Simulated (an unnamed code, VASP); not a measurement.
**One calculation of Ti12N12O, two programs**

The input INCAR:

```
PREC = Accurate
ENCUT = 520
EDIFF = 1E-6
ISMEAR = 0
SIGMA = 0.1
LREAL = Auto
LASPH = T
NELM = 80
ALGO = Normal
ISIF = 2
LWAVE = F
LCHARG = F
LDIPOL = T
IDIPOL = 3
DIPOL = 0.5 0.5 0.292
GGA = PE
IVDW = 12
NBANDS = 123
```

Contents of KPOINTS:

```
Automatic mesh
0
Gamma
  5 5 1
```

Contents of POSCAR:

```
Ti12N12O
1.0
    5.9473589866      0.0000000000      0.0000000000
    0.0000000000      5.9473589866      0.0000000000
    0.0000000000      0.0000000000     21.5533569335
Ti N O
12 12 1
Direct
    0.2500000000      0.2500000000      0.1855859397
    0.2500000000      0.7500000000      0.1855859397
    0.7500000000      0.2500000000      0.1855859397
    0.7500000000      0.7500000000      0.1855859397
    0.0000000000      0.0000000000      0.2814770362
    0.0000000000      0.5000000000      0.2814770362
    0.5000000000      0.0000000000      0.2814770362
    0.5000000000      0.5000000000      0.2814770362
    0.2500000000      0.2500000000      0.3733135280
    0.2500000000      0.7500000000      0.3733135280
    0.7500000000      0.2500000000      0.3733135280
    0.7500000000      0.7500000000      0.3733135280
    0.0000000000      0.0000000000      0.1855859397
    0.0000000000      0.5000000000      0.1855859397
    0.5000000000      0.0000000000      0.1855859397
    0.5000000000      0.5000000000      0.1855859397
    0.2500000000      0.2500000000      0.2799709833
    0.2500000000      0.7500000000      0.2799709833
    0.7500000000      0.2500000000      0.2799709833
    0.7500000000      0.7500000000      0.2799709833
    0.0000000000      0.0000000000      0.3829267505
    0.0000000000      0.5000000000      0.3829267505
    0.5000000000      0.0000000000      0.3829267505
    0.5000000000      0.5000000000      0.3829267505
    0.0000000000      0.0000000000      0.5360351508
```

Input for the unnamed code:

```yaml
crystal:
  lattice:
    - [5.9473589866, 0.0, 0.0]
    - [0.0, 5.9473589866, 0.0]
    - [0.0, 0.0, 21.5533569335]
  atoms:
    - { symbol: Ti, position: [0.25, 0.25, 0.1855859397] }
    - { symbol: Ti, position: [0.25, 0.75, 0.1855859397] }
    - { symbol: Ti, position: [0.75, 0.25, 0.1855859397] }
    - { symbol: Ti, position: [0.75, 0.75, 0.1855859397] }
    - { symbol: "N", position: [0.0, 0.0, 0.1855859397] }
    - { symbol: "N", position: [0.0, 0.5, 0.1855859397] }
    - { symbol: "N", position: [0.5, 0.0, 0.1855859397] }
    - { symbol: "N", position: [0.5, 0.5, 0.1855859397] }
    - { symbol: Ti, position: [0.0, 0.0, 0.2814770362] }
    - { symbol: Ti, position: [0.0, 0.5, 0.2814770362] }
    - { symbol: Ti, position: [0.5, 0.0, 0.2814770362] }
    - { symbol: Ti, position: [0.5, 0.5, 0.2814770362] }
    - { symbol: "N", position: [0.25, 0.25, 0.2799709833] }
    - { symbol: "N", position: [0.25, 0.75, 0.2799709833] }
    - { symbol: "N", position: [0.75, 0.25, 0.2799709833] }
    - { symbol: "N", position: [0.75, 0.75, 0.2799709833] }
    - { symbol: Ti, position: [0.25, 0.25, 0.373313528] }
    - { symbol: Ti, position: [0.25, 0.75, 0.373313528] }
    - { symbol: Ti, position: [0.75, 0.25, 0.373313528] }
    - { symbol: Ti, position: [0.75, 0.75, 0.373313528] }
    - { symbol: "N", position: [0.0, 0.0, 0.3829267505] }
    - { symbol: "N", position: [0.0, 0.5, 0.3829267505] }
    - { symbol: "N", position: [0.5, 0.0, 0.3829267505] }
    - { symbol: "N", position: [0.5, 0.5, 0.3829267505] }
    - { symbol: O, position: [0.0, 0.0, 0.5360351508] }
basis:
  ecutwfc: 420
kpoints:
  mp_grid: { grid: [5, 5, 1] }
hamiltonian:
  xc: pbe
  pseudopotentials: { kind: paw, paw: { folder: soft_1 } }
  dispersion: d3bj
scf:
  occupations: { method: gaussian, width: 0.1 }
output:
  forces: true
  eigenvalues: true
efield:
  axis: 3
  dipole_correction: true
  ramp_width: 0.04
```

Alike in both runs: task single point; functional PBE; dispersion D3(BJ); k mesh 5 × 5 × 1; occupations gaussian, width 0.1 eV; no spin polarisation.

|  | VASP | unnamed code |
| --- | --- | --- |
| version | VASP 6.6.1 | unnamed code |
| potentials or method | VASP PAW PBE potentials, release 64 (Ti_sv, N, O) | scalar-relativistic, plane waves, PAW |
| plane-wave cutoff (eV) | 520 | 420 |
| valence electrons in the cell | 210 | 210 |

```tsv
	VASP	unnamed code	unnamed code less VASP
gap on the k mesh at the Fermi level (eV)	none	none	-
rms of the force components (eV/Å)	0.644	0.643	-0.0003
```

A gap of «none» marks a metal or a gap that the smearing closes. The unnamed code's warnings: vacuum below fermi, vacuum density over bound.

How long it took:

- unnamed code: 83 s of wall time on 4 threads of an Arm Neoverse N1, started by `dft run input.yaml --threads 4 --pin off --max-ram 12288MiB --backend cpu --events-out ev --progress --plain --runs-dir out`.

Each time is that of a single run on a host shared with other jobs, which can slow it. A run may also have computed things that aren't shown. The unnamed code was a development build. These times show the scale of the cost.
